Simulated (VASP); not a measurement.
# Mo11P9 in VASP: single point with PBE

Aim: the single point of Mo11P9 with PBE.

Program: VASP 6.6.1. These are calculated values, not measurements. Logs are shortened: lines on timing, memory, paths and dates and some standing lists are left out, and cuts for length are marked.

## 1. The cell of the first run

The cell holds a disordered packing, 20 atoms: a = 5.971 Å, b = 7.150 Å, c = 7.139 Å, α = 89.70°, β = 88.62°, γ = 91.85°.

## 2. Single point, PBE

The input, INCAR:

```
SYSTEM = Mo11P9
ALGO = Normal
EDIFF = 1E-7
ENCUT = 520
GGA = PE
ISIF = 2
ISMEAR = 0
ISYM = 0
LASPH = .True.
LCHARG = .False.
LREAL = Auto
LWAVE = .False.
NBANDS = 116
NELM = 60
PREC = Accurate
SIGMA = 0.1
```

The input, KPOINTS:

```
Automatic mesh
0
Gamma
  2 2 2
  0.5 0.5 0.5
```

The input, POSCAR:

```
Mo11P9
1.0
    5.9691541846     -0.1084605529      0.0908346072
   -0.1011327985      7.1487708047      0.0199479371
    0.0633669527      0.0183829229      7.1387585025
Mo P
11 9
Direct
    0.6372644007      0.8392284078      0.1910668861
    0.6904730335      0.4660024927      0.9491807092
    0.2741525229      0.5862008507      0.2495838055
    0.5476333806      0.2396197828      0.3064016274
    0.0428936021      0.2353773170      0.3708134269
    0.1763061886      0.9831835868      0.1218036428
    0.3225388792      0.9288475004      0.4972659595
    0.5125536475      0.0823024903      0.8715480052
    0.0551534347      0.2298688226      0.7907019999
    0.6079630012      0.5993352333      0.5272545178
    0.7813903361      0.9683195112      0.5688220650
    0.2992077875      0.3184978918      0.0455138177
    0.2885093622      0.4060495445      0.5601055626
    0.1298619894      0.8909923585      0.7968111104
    0.8272986366      0.1341604790      0.0832508669
   -0.0105153872      0.7892266154      0.3605991453
    0.8311969618      0.5123394367      0.2539786128
    0.0806699950      0.5680718854      0.9262582559
    0.6293357026      0.7666701936      0.8251750748
    0.7015137348      0.2931496128      0.6353037119
```

Potentials or basis: VASP PAW PBE potentials, release 64 (Mo_sv, P).

Command:

```
$ cat potpaw_PBE.64/Mo_sv/POTCAR potpaw_PBE.64/P/POTCAR > POTCAR
$ mpirun -np 1 vasp_std > vasp.out
```

OUTCAR:

```text
SYSTEM = Mo11P9
   EDIFF = 1E-7
   ENCUT = 520
   GGA = PE
   ISIF = 2
   ISMEAR = 0
   ISYM = 0
   LASPH = .True.
   LREAL = Auto
   NELM = 60
   PREC = Accurate

 ion  position               nearest neighbor table
   1  0.637  0.839  0.191-  15 2.47  16 2.49  19 2.67  17 2.68   3 2.80   7 2.94  10 2.94   8 2.98
                            11 2.99   6 3.02   4 3.04   2 3.21   6 3.37
   2  0.690  0.466  0.949-  19 2.36  17 2.37  18 2.42  20 2.57  12 2.61  15 2.71   8 2.97   9 3.00
                             4 3.10   1 3.21  10 3.21   3 3.38
   3  0.274  0.586  0.250-  16 2.39  12 2.42  13 2.56  18 2.61  17 2.68   1 2.80  10 2.84   5 2.94
                             7 3.04   4 3.04   6 3.06   2 3.38
   4  0.548  0.240  0.306-  15 2.42  12 2.48  17 2.56  20 2.57  13 2.66   7 2.88   5 3.00   5 3.04
                            10 3.04   3 3.04   1 3.04  11 3.08   2 3.10   6 3.15   8 3.32
   5  0.043  0.235  0.371-  13 2.34  17 2.53  15 2.55   6 2.67  11 2.78  20 2.79  12 2.80   3 2.94
                             7 2.95   9 3.00   4 3.00   4 3.04  16 3.20
   6  0.176  0.983  0.122-  15 2.40  16 2.42  14 2.44  12 2.54   5 2.67   8 2.73   7 2.87   1 3.02
                             3 3.06   9 3.06   4 3.15   1 3.37
   7  0.323  0.929  0.497-  14 2.41  16 2.42  11 2.80   6 2.87   4 2.88   1 2.94   5 2.95  10 2.96
                             3 3.04   8 3.12  11 3.28   9 3.42
   8  0.513  0.082  0.872-  19 2.41  15 2.46  12 2.47  20 2.48  14 2.69   6 2.73  11 2.80   2 2.97
                             1 2.98   9 3.03   7 3.12   4 3.32   9 3.41
   9  0.055  0.230  0.791-  12 2.43  13 2.45  20 2.46  14 2.48  15 2.54  18 2.61  11 2.94   5 3.00
                             2 3.00   8 3.03   6 3.06   8 3.41   7 3.42
  10  0.608  0.599  0.527-  13 2.33  20 2.40  17 2.43  19 2.45  11 2.82   3 2.84  16 2.85   1 2.94
                             7 2.96   4 3.04   2 3.21
  11  0.781  0.968  0.569-  16 2.33  20 2.43  19 2.46  14 2.74   5 2.78   8 2.80   7 2.80  10 2.82
                             9 2.94   1 2.99   4 3.08   7 3.28
  12  0.299  0.318  0.046-  18 2.41   3 2.42   9 2.43   8 2.47   4 2.48   6 2.54   2 2.61   5 2.80

  13  0.289  0.406  0.560-  10 2.33   5 2.34   9 2.45   3 2.56   4 2.66  20 2.68
  14  0.130  0.891  0.797-   7 2.41   6 2.44   9 2.48  18 2.49   8 2.69  11 2.74
  15  0.827  0.134  0.083-   6 2.40   4 2.42   8 2.46   1 2.47   9 2.54   5 2.55   2 2.71
  16  0.989  0.789  0.361-  17 2.31  11 2.33   3 2.39   6 2.42   7 2.42   1 2.49  10 2.85   5 3.20

  17  0.831  0.512  0.254-  16 2.31   2 2.37  10 2.43   5 2.53   4 2.56   3 2.68   1 2.68  18 2.76

  18  0.081  0.568  0.926-  12 2.41   2 2.42  14 2.49   3 2.61   9 2.61  17 2.76
  19  0.629  0.767  0.825-   2 2.36   8 2.41  10 2.45  11 2.46   1 2.67
  20  0.702  0.293  0.635-  10 2.40  11 2.43   9 2.46   8 2.48   2 2.57   4 2.57  13 2.68   5 2.79

IMPORTANT INFORMATION: All symmetrisations will be switched off!
NOSYMM: (Re-)initialisation of all symmetry stuff for point group C_1.

----------------------------------------------------------------------------------------

                                     Primitive cell

  volume of cell :     304.5040

  direct lattice vectors                    reciprocal lattice vectors
     5.969154185 -0.108460553  0.090834607     0.167593809  0.002375098 -0.001493757
    -0.101132798  7.148770805  0.019947937     0.002548221  0.139921306 -0.000382929
     0.063366953  0.018382923  7.138758502    -0.002139609 -0.000421205  0.140100456

  length of vectors
     5.970830453  7.149513954  7.139063402     0.167617294  0.139945032  0.140117426

  position of ions in fractional coordinates (direct lattice)
     0.637264401  0.839228408  0.191066886
     0.690473033  0.466002493  0.949180709
     0.274152523  0.586200851  0.249583806
     0.547633381  0.239619783  0.306401627
     0.042893602  0.235377317  0.370813427
     0.176306189  0.983183587  0.121803643
[... 12 lines left out ...]
     0.629335703  0.766670194  0.825175075
     0.701513735  0.293149613  0.635303712

  ion indices of the primitive-cell ions
   primitive index   ion index
                 1           1
                 2           2
                 3           3
                 4           4
                 5           5
                 6           6
[... 12 lines left out ...]
                19          19
                20          20

----------------------------------------------------------------------------------------

 KPOINTS: Automatic mesh

Automatic generation of k-mesh.
 Grid dimensions read from file:
 generate k-points for:    2    2    2

 Generating k-lattice:

  Cartesian coordinates                     Fractional coordinates (reciprocal lattice)
     0.083796905  0.001187549 -0.000746878     0.500000000 -0.000000000  0.000000000
     0.001274111  0.069960653 -0.000191464     0.000000000  0.500000000 -0.000000000
    -0.001069804 -0.000210603  0.070050228     0.000000000  0.000000000  0.500000000

  Length of vectors
     0.083808647  0.069972516  0.070058713

  Shift w.r.t. Gamma in fractional coordinates (k-lattice)
     0.500000000  0.500000000  0.500000000

 Subroutine IBZKPT returns following result:
 ===========================================

 Found      4 irreducible k-points:

 Following reciprocal coordinates:
            Coordinates               Weight
  0.250000  0.250000  0.250000      2.000000
 -0.250000  0.250000  0.250000      2.000000
  0.250000 -0.250000  0.250000      2.000000
 -0.250000 -0.250000  0.250000      2.000000
   k-points           NKPTS =      4   k-points in BZ     NKDIM =      4   number of bands    NBANDS=    116
   number of dos      NEDOS =    301   number of ions     NIONS =     20
   total plane-waves  NPLWV = 139968
   dimension x,y,z NGX =    48 NGY =   54 NGZ =   54
   dimension x,y,z NGXF=    96 NGYF=  108 NGZF=  108
   ions per type =              11   9
   NGX,Y,Z   is equivalent  to a cutoff of  13.36, 12.56, 12.57 a.u.
   NGXF,Y,Z  is equivalent  to a cutoff of  26.73, 25.11, 25.15 a.u.
 SYSTEM =  Mo11P9
   PREC   = accura    normal or accurate (medium, high low for compatibility)
   ISTART =      0    job   : 0-new  1-cont  2-samecut
   ICHARG =      2    charge: 1-file 2-atom 10-const
   ISPIN  =      1    spin polarized calculation?
   LNONCOLLINEAR =      F non collinear calculations
   LSORBIT =      F    spin-orbit coupling
   LASPH  =      T    aspherical Exc in radial PAW
   ENCUT  =  520.0 eV  38.22 Ry    6.18 a.u.  11.10 13.29 13.27*2*pi/ulx,y,z
   NELM   =     60;   NELMIN=  2; NELMDL= -5     # of ELM steps
   EDIFF  = 0.1E-06   stopping-criterion for ELM
   LREAL  =      T    real-space projection
   EDIFFG = 0.1E-05   stopping-criterion for IOM
   NSW    =      0    number of steps for IOM
   IBRION =     -1    ionic relax: 0-MD 1-quasi-New 2-CG
   NFREE  =      0    steps in history (QN), initial steepest desc. (CG)
   ISIF   =      2    stress and relaxation
   ISYM   =      0    0-nonsym 1-usesym 2-fastsym
   POTIM  = 0.5000    time-step for ionic-motion
   TEBEG  =    0.0;   TEEND  =   0.0 temperature during run
   PSTRESS=    0.0 pullay stress
   NELECT =     199.0000    total number of electrons
   NUPDOWN=      -1.0000    fix difference up-down
   EMIN   =  10.00;   EMAX   =-10.00  energy-range for DOS
   EFERMI =   0.00;   METHOD = LEGACY
   ISMEAR =     0;   SIGMA  =   0.10  broadening in eV -4-tet -1-fermi 0-gaus
   EFERMI_NEDOS =   21; number of points for ismear=-14 and -15
   IALGO  =     38    algorithm
   IMIX   =      4    mixing-type and parameters
     AMIX     =   0.40;   BMIX     =  1.00
     AMIX_MAG =   1.60;   BMIX_MAG =  1.00
  volume/ion in A,a.u.               =      15.23       102.74
  Fermi-wavevector in a.u.,A,eV,Ry     =   1.420675  2.684687 27.460892  2.018319
  Thomas-Fermi vector in A             =   2.541566
   LORBIT       =      0    0 simple, 1 ext, 2 COOP (PROOUT), +10 PAW based schemes
   GGA     = PE    functional components
   LHFCALC =     F    Hartree Fock is set to
   AEXX    =    0.0000 exact exchange contribution
   IVDW    =     0    specifies the selected vdW correction
   LEPSILON=     F    determine dielectric tensor
   LRPA    =     F    only Hartree local field effects (RPA)
 non-spin polarized calculation
 Gauss-broadening in eV      SIGMA  =   0.10
  energy-cutoff  :      520.00
  volume of cell :      304.50
 maximum number of plane-waves:      8219
 NGX is ok and might be reduce to    48

 number of electron     199.0000002 magnetization

 Free energy of the ion-electron system (eV)
  ---------------------------------------------------
  ext. energy  EPLUGINS =         0.00000000
  ---------------------------------------------------
  free energy    TOTEN  =      -173.87662276 eV

  energy without entropy =     -173.83815681  energy(sigma->0) =     -173.85738979

 E-fermi :  11.0708     XC(G=0): -12.3715

 val. band max:       11.0053568559   @ k =  -0.2500  -0.2500   0.2500
 cond. band min:      11.1368189146   @ k =  -0.2500   0.2500   0.2500
 fundamental gap:      0.1314620587
 Fermi energy:        11.0708042914

 k-point     1 :       0.2500    0.2500    0.2500
  band No.  band energies     occupation
      1     -49.9539      2.00000
      2     -49.9158      2.00000
      3     -49.9030      2.00000
      4     -49.8881      2.00000
      5     -49.8687      2.00000
      6     -49.8422      2.00000
[... 103 lines left out ...]
    110      12.5654      0.00000
    111      12.6982      0.00000

 k-point     2 :      -0.2500    0.2500    0.2500
  band No.  band energies     occupation
      1     -49.9538      2.00000
      2     -49.9141      2.00000
      3     -49.9031      2.00000
      4     -49.8922      2.00000
      5     -49.8656      2.00000
      6     -49.8430      2.00000
[... 103 lines left out ...]
    110      12.6352      0.00000
    111      12.7347      0.00000

 k-point     3 :       0.2500   -0.2500    0.2500
  band No.  band energies     occupation
      1     -49.9541      2.00000
      2     -49.9164      2.00000
      3     -49.9027      2.00000
      4     -49.8866      2.00000
      5     -49.8693      2.00000
      6     -49.8410      2.00000
[... 103 lines left out ...]
    110      12.5331      0.00000
    111      12.6462      0.00000

 k-point     4 :      -0.2500   -0.2500    0.2500
  band No.  band energies     occupation
      1     -49.9534      2.00000
      2     -49.9130      2.00000
      3     -49.9056      2.00000
      4     -49.8911      2.00000
      5     -49.8661      2.00000
      6     -49.8427      2.00000
[... 103 lines left out ...]
    110      12.5975      0.00000
    111      12.6551      0.00000
 [bands above 111 left out]

------------------------ aborting loop because EDIFF is reached ----------------------------------------

  FORCE on cell =-STRESS in cart. coord.  units (eV):
  Direction    XX          YY          ZZ          XY          YZ          ZX
  --------------------------------------------------------------------------------------
  -------------------------------------------------------------------------------------
  Total        0.2790157      0.5645889      0.3936588      0.0502623     -0.1655411     -0.0936995
  in kB        1.4680685      2.9706394      2.0712739      0.2644599     -0.8710106     -0.4930090
  external PRESSURE =       2.1699939 kB  Pullay stress =       0.0000000 kB

 VOLUME and BASIS-vectors are now :
 -----------------------------------------------------------------------------
  energy-cutoff  :      520.00
  volume of cell :      304.50
      direct lattice vectors                 reciprocal lattice vectors
     5.969154185 -0.108460553  0.090834607     0.167593809  0.002375098 -0.001493757
    -0.101132798  7.148770805  0.019947937     0.002548221  0.139921306 -0.000382929
     0.063366953  0.018382923  7.138758502    -0.002139609 -0.000421205  0.140100456

 POSITION                                       TOTAL-FORCE (eV/Angst)
 -----------------------------------------------------------------------------------
      3.73116      5.93385      1.43861         0.006989      0.004201      0.019259
      4.13456      3.27390      6.84799        -0.004146      0.001115      0.003270
      1.59299      4.16547      1.81831        -0.004070     -0.033307     -0.022020
      3.26409      1.65922      2.24185         0.012906      0.003220      0.000688
      0.25573      1.68482      2.65574         0.007888     -0.006047     -0.006130
      0.96069      7.01167      0.90515         0.004523     -0.024495      0.008780
[... 12 lines left out ...]
      3.73136      5.42766      5.96318         0.014372      0.019158      0.002439
      4.19805      2.03125      4.60485         0.028628     -0.006462      0.007601
 -----------------------------------------------------------------------------------
    total drift:                                0.001063     -0.000393      0.001629

  FREE ENERGIE OF THE ION-ELECTRON SYSTEM (eV)
  ---------------------------------------------------
  free  energy   TOTEN  =      -173.8766227617 eV

  energy  without entropy=     -173.8381568131  energy(sigma->0) =     -173.85738979
```

Run time: 3.4 min. Hardware: 1 thread of Intel Xeon 6975P-C (Granite Rapids), shared host; peak memory 0.4 GiB.

What came out:

```yaml
Free_energy: -173.8766 eV
Pressure: 0.2 GPa
Largest_force: 0.040 eV/Å
Band_gap_on_the_k_mesh: zero (an odd number of electrons rules out a gap without spin polarisation)
```

Forces in eV/Å, atoms in the order of the input:
```
Mo   0.007  0.004  0.019
Mo  -0.004  0.001  0.003
Mo  -0.004 -0.033 -0.022
Mo   0.013  0.003  0.001
Mo   0.008 -0.006 -0.006
Mo   0.005 -0.024  0.009
Mo   0.011  0.009  0.032
Mo  -0.025  0.004 -0.008
Mo  -0.001  0.016 -0.032
Mo  -0.001  0.016 -0.003
Mo   0.022 -0.017 -0.004
P   -0.004  0.002  0.011
P   -0.029  0.002 -0.002
P   -0.011 -0.008  0.004
P    0.017 -0.029 -0.002
P   -0.032  0.001 -0.022
P   -0.012  0.034  0.001
P   -0.003  0.013  0.012
P    0.014  0.019  0.002
P    0.029 -0.006  0.008
```

Stress tensor (GPa, compression positive):
```
 0.15  0.03 -0.05
 0.03  0.30 -0.09
-0.05 -0.09  0.21
```

Levels at points of the mesh, in eV from the Fermi level:
```csv
k point,band 97,band 98,band 99,band 100,band 101,band 102
"(0.25, 0.25, 0.25)",-0.41,-0.30,-0.18,-0.11,0.22,0.37
```

Caveat: the k points lie up to 0.53 Å⁻¹ apart, too coarse for converged energies and pressures of a metal; the atoms stand as in a frame of molecular dynamics; an odd number of electrons without spin polarisation forces a metal; a magnetic or distorted state may lie lower.

The gap in the log of VASP goes by the Fermi energy; the results here count the filled bands.